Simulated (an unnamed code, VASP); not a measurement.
## MgO: VASP beside the unnamed code

File POSCAR:

```
MgO
1.0
    3.2882172536      0.0000000000      0.0000000000
   -1.6441086268      2.8476796748      0.0000000000
    0.0000000000      0.0000000000      5.0343661375
Mg O
2 2
Direct
    0.3333333333      0.6666666667     -0.0098385294
    0.6666666667      0.3333333333      0.4901614706
    0.3333333333      0.6666666667      0.3848385294
    0.6666666667      0.3333333333      0.8848385294
```

The input INCAR.step1:

```
ALGO = Normal ; EDIFF = 1E-5
ENCUT = 660 ; GGA = PE
GGA_COMPAT = F ; ISMEAR = 1
LASPH = T ; LCHARG = F
LREAL = F ; LWAVE = T
NBANDS = 16 ; NELM = 120
PREC = Accurate ; SIGMA = 0.2
```

INCAR.step2

```
ALGO = Normal ; EDIFF = 1E-6
ENCUT = 660 ; GGA_COMPAT = F
ISIF = 2 ; ISMEAR = 1
ISTART = 1 ; LASPH = T
LCHARG = T ; LELF = T
LMIXTAU = T ; LREAL = F
LVHAR = T ; LWAVE = F
METAGGA = R2SCAN ; NBANDS = 16
NELM = 120 ; PREC = Accurate
SIGMA = 0.2
```

Contents of KPOINTS:

```
k-points
0
Gamma
  6 6 4
```

Input for the unnamed code:

```yaml
crystal:
  lattice:
    - [3.2882172536, 0.0, 0.0]
    - [-1.6441086268, 2.8476796748, 0.0]
    - [0.0, 0.0, 5.0343661375]
  atoms:
    - { symbol: Mg, position: [0.3333333333, 0.6666666667, -0.0098385294] }
    - { symbol: Mg, position: [0.6666666667, 0.3333333333, 0.4901614706] }
    - { symbol: O, position: [0.3333333333, 0.6666666667, 0.3848385294] }
    - { symbol: O, position: [0.6666666667, 0.3333333333, 0.8848385294] }
kpoints:
  mp_grid: { grid: [6, 6, 4] }
hamiltonian:
  xc: r2scan
scf:
  occupations: { method: cold, width: 0.2 }
  n_extra_bands: 5
output:
  forces: true
  stress: true
  eigenvalues: true
```

Alike in both runs: task single point; functional r2SCAN; k mesh 6 × 6 × 4; no spin polarisation.

|  | VASP | unnamed code |
| --- | --- | --- |
| version | VASP 6.6.1 | unnamed code |
| potentials or method | VASP PAW PBE potentials, release 64 (Mg, O) | plane waves |
| plane-wave cutoff (eV) | 660 | 500 |
| occupations | methfessel-paxton of order 1, width 0.2 eV | cold, width 0.2 eV |
| valence electrons in the cell | 16 | 32 |

|  | VASP | unnamed code | unnamed code less VASP |
| --- | --- | --- | --- |
| gap on the k mesh at the Fermi level (eV) | 4.21 | 4.22 | +0.010 |
| pressure (GPa) | -0.8 | 0.0 | +0.80 |

VASP's potentials were made for PBE, not for r2SCAN. VASP's potentials hold 16 valence electrons a cell and the unnamed code's 32, so a difference there can come from the potentials and not from the codes.

Time and hardware:

- unnamed code: 2.6 s of wall time on 4 threads of an Arm Neoverse N1, started by `dft run input.yaml --threads 4 --pin off --max-ram 3686MiB --backend cpu --events-out ev --progress --plain --runs-dir out`.

Each run was timed once on a host shared with other jobs, which can slow it. A time includes anything else that the run computed. The unnamed code was a development build.
